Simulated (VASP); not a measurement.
CuNiAu: single point with PBE+D3(BJ)

Crystal: CuNiAu.

```
Cu Ni Au
1.0
     2.74582    0.00000    0.00000
    -1.37291    2.37795    0.00000
     0.00000    0.00000    6.34098
Cu Ni Au
1 1 1
Direct
  0.00000 0.00000 0.35092
  0.66667 0.33333 0.65122
  0.33333 0.66667 0.99786
```

- Program: VASP 6.6.1
- Task: single point
- Functional: PBE
- Dispersion: D3(BJ)
- Potentials or basis: VASP PAW PBE potentials, release 64 (Cu, Ni, Au)
- Cutoff: 600 eV
- k mesh: 3 × 3 × 1
- Occupations: gaussian, width 0.1 eV
- Spin: no spin polarisation

- Pressure: -4.9 GPa
- Largest force: 0.116 eV/Å
- Band gap on the k mesh: zero (band 16 reaches 10.94 eV, above the bottom of band 17 at 8.08 eV)
- Dispersion energy per atom: -0.547 eV

Forces on the atoms (eV/Å):
```
Cu   0.000  0.000 -0.113
Ni   0.000  0.000  0.116
Au   0.000  0.000 -0.003
```

Stress tensor (GPa, compression positive):
```
-3.82  0.00  0.00
 0.00 -3.82  0.00
 0.00  0.00 -7.13
```

Levels at points of the mesh, in eV from the Fermi level:
```tsv
k point	band 13	band 14	band 15	band 16	band 17	band 18	band 19	band 20
(0.00, 0.00, 0.00)	-2.60	-1.61	-0.88	-0.88	-0.58	-0.58	9.13	9.88
```

Wall time 22 s on 1 thread of Intel Xeon 8259CL, with other jobs on the host, peak memory 0.19 GiB.

Caveat: the k points lie up to 0.99 Å⁻¹ apart; spin-orbit coupling is left out, which moves the levels of the heavy elements; pairwise dispersion overbinds metals, which lowers pressure and volume. Spin polarisation is off, so any magnetic state and its effect on volume and gap are missing.
